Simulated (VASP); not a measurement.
# CSO in VASP: single point with PBEsol

Aim: the single point of CSO with PBEsol.

Everything below comes from runs of VASP 6.6.1. Logs are shortened: lines on timing, memory, paths and dates and some standing lists are left out, and cuts for length are marked.

## 1. The cell of the first run

The cell holds a disordered packing, 36 atoms: a = 9.271 Å, b = 9.271 Å, c = 9.271 Å, α = 90.00°, β = 90.00°, γ = 90.00°.

## 2. Single point, PBEsol

Contents of INCAR:

```
ALGO = Normal ; EDIFF = 1E-6
ENCUT = 1000 ; GGA = PS
GGA_COMPAT = False ; ISIF = 2
ISMEAR = -1 ; LASPH = True
LCHARG = False ; LREAL = Auto
LWAVE = False ; NBANDS = 120
NELM = 120 ; PREC = Accurate
SIGMA = 0.05
```

Contents of KPOINTS:

```
k-points
0
Gamma
  1 1 1
```

Contents of POSCAR:

```
CSO
1.0
    9.2707840000      0.0000000000      0.0000000000
    0.0000000000      9.2707840000      0.0000000000
    0.0000000000      0.0000000000      9.2707840000
O C S
12 12 12
Direct
    0.0005069690      0.3151944862      0.2739466263
    0.8367577111     -0.0396083007      0.3430346344
    0.3830420383      0.1787011757      0.6387917138
    0.5244432402      0.8971301672      0.5979321706
    0.1239808845      1.0790673151      0.4177316611
    0.6629644267      0.7638404692     -0.0163955929
    0.4623017859      0.5702538210      0.5493062938
    0.7465172309      0.4699171073      0.6998329375
    0.1222550326      0.1136042000      0.9314638330
    0.6380905865      0.4582676071      0.2500651509
   -0.0311731996      0.6919910981      0.2327850590
    0.6668475935      0.1943417083      0.5117798020
   -0.0032899051      0.3771741419      0.3809170832
    0.8316772346      0.0146697410      0.2273270524
    0.4334908461      0.1731784496      0.7512956833
    0.6457706274      0.8659569676      0.6203898182
    0.1331602592      0.9702631406      0.4866794437
    0.5806197189      0.7967395206      0.0684084539
    0.4180984046      0.5636200779      0.6658983749
    0.7994577373      0.4703054240      0.8178057001
    0.1353607203     -0.0107218548      0.9426710837
    0.5459516692      0.3748442419      0.2751762958
    0.0849442722      0.6513472863      0.2507878514
    0.7414799007      0.1782373530      0.6140149528
   -0.0001617986      0.4454963032      0.5339893584
    0.8305446443      0.1123745306      0.0914593631
    0.4949527462      0.1567504970      0.9087904540
    0.8021435943      0.8179890719      0.6693716518
    0.1721645117      0.8221850493      0.5512694504
    0.4866362974      0.8335864583      0.2054410932
    0.3691165709      0.5427912030      0.8260466429
    0.8706167677      0.4637148271      0.9696590925
    0.1429868283     -0.1766193668      0.9350341891
    0.4224022477      0.2599025066      0.2953795493
    0.2415437572      0.5911905617      0.2660400674
    0.8278587873      0.1395135514      0.7492030879
```

Potentials or basis: VASP PAW PBE potentials, release 64 (O_h, C_h, S).

Command:

```
$ cat potpaw_PBE.64/O_h/POTCAR potpaw_PBE.64/C_h/POTCAR potpaw_PBE.64/S/POTCAR > POTCAR
$ mpirun -np 1 vasp_gam > vasp.out
```

OUTCAR:

```text
EDIFF = 1E-6
   ENCUT = 1000
   GGA = PS
   ISIF = 2
   ISMEAR = -1
   LASPH = True
   LREAL = Auto
   NELM = 120
   PREC = Accurate

 ion  position               nearest neighbor table
   1  0.001  0.315  0.274-  13 1.15
   2  0.837  0.960  0.343-  14 1.19
   3  0.383  0.179  0.639-  15 1.14
   4  0.524  0.897  0.598-  16 1.18
   5  0.124  0.079  0.418-  17 1.20
   6  0.663  0.764  0.984-  18 1.14
   7  0.462  0.570  0.549-  19 1.16
   8  0.747  0.470  0.700-  20 1.20
   9  0.122  0.114  0.931-  21 1.16
  10  0.638  0.458  0.250-  22 1.18
  11  0.969  0.692  0.233-  23 1.15
  12  0.667  0.194  0.512-  24 1.18
  13  0.997  0.377  0.381-   1 1.15  25 1.55
  14  0.832  0.015  0.227-   2 1.19  26 1.55
  15  0.433  0.173  0.751-   3 1.14  27 1.57
  16  0.646  0.866  0.620-   4 1.18  28 1.58
  17  0.133  0.970  0.487-   5 1.20  29 1.54
  18  0.581  0.797  0.068-   6 1.14  30 1.58
  19  0.418  0.564  0.666-   7 1.16  31 1.56
  20  0.799  0.470  0.818-   8 1.20  32 1.56
  21  0.135  0.989  0.943-   9 1.16  33 1.54
  22  0.546  0.375  0.275-  10 1.18  34 1.58
  23  0.085  0.651  0.251-  11 1.15  35 1.56
  24  0.741  0.178  0.614-  12 1.18  36 1.53
  25  1.000  0.445  0.534-  13 1.55
  26  0.831  0.112  0.091-  14 1.55
  27  0.495  0.157  0.909-  15 1.57
  28  0.802  0.818  0.669-  16 1.58
  29  0.172  0.822  0.551-  17 1.54
  30  0.487  0.834  0.205-  18 1.58
  31  0.369  0.543  0.826-  19 1.56
  32  0.871  0.464  0.970-  20 1.56
  33  0.143  0.823  0.935-  21 1.54
  34  0.422  0.260  0.295-  22 1.58
  35  0.242  0.591  0.266-  23 1.56
  36  0.828  0.140  0.749-  24 1.53

  LATTYP: Found a simple cubic cell.
 ALAT       =     9.2707840000

  Lattice vectors:

 A1 = (   9.2707840000,   0.0000000000,   0.0000000000)
 A2 = (   0.0000000000,   9.2707840000,   0.0000000000)
 A3 = (   0.0000000000,   0.0000000000,   9.2707840000)

Analysis of symmetry for initial positions (statically):
=====================================================================
 Subroutine PRICEL returns:
 Original cell was already a primitive cell.

 Routine SETGRP: Setting up the symmetry group for a
 simple cubic supercell.

 Subroutine GETGRP returns: Found  1 space group operations
 (whereof  1 operations were pure point group operations)
 out of a pool of 48 trial point group operations.

The static configuration has the point symmetry C_1 .

Analysis of symmetry for dynamics (positions and initial velocities):
=====================================================================
 Subroutine PRICEL returns:
 Original cell was already a primitive cell.

 Routine SETGRP: Setting up the symmetry group for a
 simple cubic supercell.

 Subroutine GETGRP returns: Found  1 space group operations
 (whereof  1 operations were pure point group operations)
 out of a pool of 48 trial point group operations.

The dynamic configuration has the point symmetry C_1 .

 Subroutine INISYM returns: Found  1 space group operations
 (whereof  1 operations are pure point group operations),
 and found     1 'primitive' translations

----------------------------------------------------------------------------------------

                                     Primitive cell

  volume of cell :     796.8001

  direct lattice vectors                    reciprocal lattice vectors
     9.270784000  0.000000000  0.000000000     0.107865743  0.000000000  0.000000000
     0.000000000  9.270784000  0.000000000     0.000000000  0.107865743  0.000000000
     0.000000000  0.000000000  9.270784000     0.000000000  0.000000000  0.107865743

  length of vectors
     9.270784000  9.270784000  9.270784000     0.107865743  0.107865743  0.107865743

  position of ions in fractional coordinates (direct lattice)
     0.000506969  0.315194486  0.273946626
     0.836757711  0.960391699  0.343034634
     0.383042038  0.178701176  0.638791714
     0.524443240  0.897130167  0.597932171
     0.123980884  0.079067315  0.417731661
     0.662964427  0.763840469  0.983604407
[... 28 lines left out ...]
     0.241543757  0.591190562  0.266040067
     0.827858787  0.139513551  0.749203088

  ion indices of the primitive-cell ions
   primitive index   ion index
                 1           1
                 2           2
                 3           3
                 4           4
                 5           5
                 6           6
[... 28 lines left out ...]
                35          35
                36          36

----------------------------------------------------------------------------------------

 KPOINTS: k-points

Automatic generation of k-mesh.
 Grid dimensions read from file:
 generate k-points for:    1    1    1

 Generating k-lattice:

  Cartesian coordinates                     Fractional coordinates (reciprocal lattice)
     0.107865743  0.000000000  0.000000000     1.000000000  0.000000000  0.000000000
     0.000000000  0.107865743  0.000000000     0.000000000  1.000000000  0.000000000
     0.000000000  0.000000000  0.107865743     0.000000000  0.000000000  1.000000000

  Length of vectors
     0.107865743  0.107865743  0.107865743

  Shift w.r.t. Gamma in fractional coordinates (k-lattice)
     0.000000000  0.000000000  0.000000000

 Subroutine IBZKPT returns following result:
 ===========================================

 Found      1 irreducible k-points:

 Following reciprocal coordinates:
            Coordinates               Weight
  0.000000  0.000000  0.000000      1.000000
   k-points           NKPTS =      1   k-points in BZ     NKDIM =      1   number of bands    NBANDS=    120
   number of dos      NEDOS =    301   number of ions     NIONS =     36
   total plane-waves  NPLWV = 884736
   dimension x,y,z NGX =    96 NGY =   96 NGZ =   96
   dimension x,y,z NGXF=   192 NGYF=  192 NGZF=  192
   ions per type =              12  12  12
   NGX,Y,Z   is equivalent  to a cutoff of  17.21, 17.21, 17.21 a.u.
   NGXF,Y,Z  is equivalent  to a cutoff of  34.43, 34.43, 34.43 a.u.
 SYSTEM =  unknown system
   PREC   = accura    normal or accurate (medium, high low for compatibility)
   ISTART =      0    job   : 0-new  1-cont  2-samecut
   ICHARG =      2    charge: 1-file 2-atom 10-const
   ISPIN  =      1    spin polarized calculation?
   LNONCOLLINEAR =      F non collinear calculations
   LSORBIT =      F    spin-orbit coupling
   LASPH  =      T    aspherical Exc in radial PAW
   ENCUT  = 1000.0 eV  73.50 Ry    8.57 a.u.  23.90 23.90 23.90*2*pi/ulx,y,z
   NELM   =    120;   NELMIN=  2; NELMDL= -5     # of ELM steps
   EDIFF  = 0.1E-05   stopping-criterion for ELM
   LREAL  =      T    real-space projection
   EDIFFG = 0.1E-04   stopping-criterion for IOM
   NSW    =      0    number of steps for IOM
   IBRION =     -1    ionic relax: 0-MD 1-quasi-New 2-CG
   NFREE  =      0    steps in history (QN), initial steepest desc. (CG)
   ISIF   =      2    stress and relaxation
   ISYM   =      2    0-nonsym 1-usesym 2-fastsym
   POTIM  = 0.5000    time-step for ionic-motion
   TEBEG  =    0.0;   TEEND  =   0.0 temperature during run
   PSTRESS=    0.0 pullay stress
   NELECT =     192.0000    total number of electrons
   NUPDOWN=      -1.0000    fix difference up-down
   EMIN   =  10.00;   EMAX   =-10.00  energy-range for DOS
   EFERMI =   0.00;   METHOD = LEGACY
   ISMEAR =    -1;   SIGMA  =   0.05  broadening in eV -4-tet -1-fermi 0-gaus
   EFERMI_NEDOS =   21; number of points for ismear=-14 and -15
   IALGO  =     38    algorithm
   IMIX   =      4    mixing-type and parameters
     AMIX     =   0.40;   BMIX     =  1.00
     AMIX_MAG =   1.60;   BMIX_MAG =  1.00
  volume/ion in A,a.u.               =      22.13       149.36
  Fermi-wavevector in a.u.,A,eV,Ry     =   1.018729  1.925119 14.120253  1.037809
  Thomas-Fermi vector in A             =   2.152203
   LORBIT       =      0    0 simple, 1 ext, 2 COOP (PROOUT), +10 PAW based schemes
   GGA     = PS    functional components
   LHFCALC =     F    Hartree Fock is set to
   AEXX    =    0.0000 exact exchange contribution
   IVDW    =     0    specifies the selected vdW correction
   LEPSILON=     F    determine dielectric tensor
   LRPA    =     F    only Hartree local field effects (RPA)
 non-spin polarized calculation
  energy-cutoff  :     1000.00
  volume of cell :      796.80
 maximum number of plane-waves:     28682
 NGX is ok and might be reduce to    96
   NGX = 47   NGY = 47   NGZ = 47

 number of electron     192.0000000 magnetization

 Free energy of the ion-electron system (eV)
  ---------------------------------------------------
  ext. energy  EPLUGINS =         0.00000000
  ---------------------------------------------------
  free energy    TOTEN  =      -246.46718307 eV

  energy without entropy =     -246.46718307  energy(sigma->0) =     -246.46718307

 E-fermi :   0.2812     XC(G=0):  -7.3424

 val. band max:       -0.9888731270   @ k =   0.0000   0.0000   0.0000
 cond. band min:       2.8285938897   @ k =   0.0000   0.0000   0.0000
 fundamental gap:      3.8174670167
 Fermi energy:         0.2812418623

 k-point     1 :       0.0000    0.0000    0.0000
  band No.  band energies     occupation
      1     -23.4466      2.00000
      2     -23.3113      2.00000
      3     -23.2416      2.00000
      4     -23.2292      2.00000
      5     -23.1680      2.00000
      6     -23.0539      2.00000
[... 100 lines left out ...]
    107       3.3736      0.00000
    108       3.4458      0.00000
 [bands above 108 left out]

------------------------ aborting loop because EDIFF is reached ----------------------------------------

  FORCE on cell =-STRESS in cart. coord.  units (eV):
  Direction    XX          YY          ZZ          XY          YZ          ZX
  --------------------------------------------------------------------------------------
  -------------------------------------------------------------------------------------
  Total        3.6227425      7.7739867      4.9328556     -0.8633603      3.2412064     -3.8352331
  in kB        7.2844819     15.6316560      9.9188105     -1.7360142      6.5173025     -7.7117503
  external PRESSURE =      10.9449828 kB  Pullay stress =       0.0000000 kB

 VOLUME and BASIS-vectors are now :
 -----------------------------------------------------------------------------
  energy-cutoff  :     1000.00
  volume of cell :      796.80
      direct lattice vectors                 reciprocal lattice vectors
     9.270784000  0.000000000  0.000000000     0.107865743  0.000000000  0.000000000
     0.000000000  9.270784000  0.000000000     0.000000000  0.107865743  0.000000000
     0.000000000  0.000000000  9.270784000     0.000000000  0.000000000  0.107865743

 POSITION                                       TOTAL-FORCE (eV/Angst)
 -----------------------------------------------------------------------------------
      0.00470      2.92210      2.53970        -0.135582     -0.611316     -2.077542
      7.75740      8.90358      3.18020        -0.183938      0.206252     -1.717614
      3.55110      1.65670      5.92210        -0.945076      0.344648     -1.906042
      4.86200      8.31710      5.54330         1.121640     -0.097723     -0.170630
      1.14940      0.73302      3.87270        -0.247573     -1.836912      1.665088
      6.14620      7.08140      9.11878         1.684907     -0.706090     -2.539687
[... 28 lines left out ...]
      2.23930      5.48080      2.46640        -0.202736      0.109181     -0.054921
      7.67490      1.29340      6.94570         1.003205      0.237573      0.767074
 -----------------------------------------------------------------------------------
    total drift:                               -0.001499     -0.033657      0.028939

  FREE ENERGIE OF THE ION-ELECTRON SYSTEM (eV)
  ---------------------------------------------------
  free  energy   TOTEN  =      -246.4671830657 eV

  energy  without entropy=     -246.4671830656  energy(sigma->0) =     -246.46718307
```

Wall time 4.6 min (1 thread of Intel Xeon 6975P-C (Granite Rapids), shared host); peak memory 1.5 GiB.

What came out:

```yaml
Free_energy: -246.4672 eV
Pressure: 1.1 GPa
Largest_force: 3.929 eV/Å
Band_gap_on_the_k_mesh: 3.82 eV
```

Forces on the atoms (eV/Å):
```
O   -0.136 -0.611 -2.078
O   -0.184  0.206 -1.718
O   -0.945  0.345 -1.906
O    1.122 -0.098 -0.171
O   -0.248 -1.837  1.665
O    1.685 -0.706 -2.540
O    0.056  0.255 -0.810
O    0.760  0.264  2.703
O    0.241  0.591  0.306
O   -0.568 -0.412  0.403
O   -1.426  0.552 -0.061
O    1.027  0.138  0.879
C    0.324  0.416  2.186
C    0.150  0.020  2.137
C    0.727 -0.477  2.645
C    0.184 -0.702  0.811
C    0.592  2.342 -2.240
C   -1.787  0.756  3.417
C    0.046 -0.490  1.040
C   -1.019 -0.134 -2.077
C   -0.303  0.224 -0.661
C   -0.114 -0.324 -0.496
C    1.616 -0.625 -0.153
C   -1.300  0.026 -1.727
S    0.049  0.187 -0.129
S   -0.313 -0.336 -0.327
S   -0.217  0.189 -0.491
S   -1.342  0.055 -0.863
S   -0.258 -0.460  0.667
S    0.188  0.096 -0.824
S   -0.114  0.154 -0.254
S   -0.060  0.093 -0.276
S    0.179 -0.759  0.313
S    0.586  0.713 -0.084
S   -0.203  0.109 -0.055
S    1.003  0.238  0.767
```

Caveat: the k points lie up to 0.68 Å⁻¹ apart; the atoms stand as in a frame of molecular dynamics; the PAW data sets were made with another functional, which shifts forces and pressure a little.
